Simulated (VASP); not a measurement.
Here is a VASP 6.6.1 calculation.

The input POSCAR:

```
Te
1.0
    0.0000000000      3.5241071274      3.5241071274
    3.5241071274      0.0000000000      3.5241071274
    3.5241071274      3.5241071274      0.0000000000
Te
2
Direct
    0.1250000000      0.1250000000      0.1250000000
    0.8750000000      0.8750000000      0.8750000000
```

Contents of INCAR.step1:

```
SYSTEM = Te
PREC = Accurate
ENCUT = 520
ISMEAR = -1
SIGMA = 0.1
LREAL = .False.
LASPH = .True.
NELM = 80
NBANDS = 13
GGA = PE
ALGO = Normal
EDIFF = 1E-4
LWAVE = .True.
LCHARG = .False.
```

File INCAR.step2:

```
SYSTEM = Te
PREC = Accurate
ENCUT = 520
EDIFF = 1E-6
ISMEAR = -1
SIGMA = 0.1
LREAL = .False.
LASPH = .True.
NELM = 80
ALGO = Normal
ISIF = 2
LWAVE = .False.
LCHARG = .False.
METAGGA = R2SCAN
LMIXTAU = .True.
NBANDS = 13
ISTART = 1
```

Contents of KPOINTS:

```
regular mesh
0
Gamma
  9 9 9
  0 0 0
```

Potentials or basis: VASP PAW PBE potentials, release 64 (Te).

The run is started by

```bash
$ cat potpaw_PBE.64/Te/POTCAR > POTCAR
$ cp INCAR.step1 INCAR
$ mpirun -np 1 vasp_std > vasp.out
$ cp INCAR.step2 INCAR
$ mpirun -np 1 vasp_std > vasp.out
```

(1) What does it give for the band gap on the k mesh?

(2) Predict the pressure.

Answers

(1) zero (bands 6 and 7 overlap by 1.02 eV).

(2) 1.3 GPa.

Caveat: the PAW data sets were made with another functional, which shifts forces and pressure a little; spin-orbit coupling is left out, which moves the levels of the heavy elements.

The r2SCAN single point behind this (2 atoms in its input) needed 3.1 min of wall time on one MPI rank of AMD EPYC (Zen 3). The host was shared, so the time is rough.
